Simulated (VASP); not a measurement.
Set up this calculation in VASP 6.6.1, as the native input.

| Quantity | Value |
| --- | --- |
| Task | single point |
| Functional | PBE |
| Potentials or basis | VASP PAW PBE potentials, release 64 (Be) |
| Cutoff | 520 eV |
| k mesh | 20 × 20 × 20 |
| Occupations | fermi-dirac, width 0.05 eV |
| Spin | no spin polarisation |
| Dipole correction | no |
| Further INCAR settings | ALGO = Normal; EDIFF = 1e-06; NBANDS = 7 |

The structure of Be lies in POSCAR:

```
Be
1.0
   -1.2416767082      1.2416767082      1.2416767082
    1.2416767082     -1.2416767082      1.2416767082
    1.2416767082      1.2416767082     -1.2416767082
Be
1
Direct
    0.0000000000      0.0000000000      0.0000000000
```

This cell differs from its parent crystal: volume scaled by 0.98.

The input as run:

INCAR

```
SYSTEM = Be
PREC = Accurate
ENCUT = 520
EDIFF = 1E-6
ISMEAR = -1
SIGMA = 0.05
LREAL = .FALSE.
LASPH = .TRUE.
NELM = 100
ALGO = Normal
ISIF = 2
LWAVE = .FALSE.
LCHARG = .TRUE.
GGA = PE
LELF = .TRUE.
LVHAR = .TRUE.
NBANDS = 7
```

KPOINTS

```
regular mesh
0
G
  20 20 20
  0 0 0
```

Potentials or basis: VASP PAW PBE potentials, release 64 (Be).

Launch:

```bash
$ cat potpaw_PBE.64/Be/POTCAR > POTCAR
$ mpirun -np 1 vasp_std > vasp.out
```

It gave:

```yaml
Pressure: 2.8 GPa
Band_gap_on_the_k_mesh: zero (band 1 reaches 12.22 eV, above the bottom of band 2 at 6.84 eV)
```

Wall time 4.1 s on 1 thread of AMD EPYC 9R45 96-Core Processor (Zen 5) (shared host), peak memory 0.09 GiB.
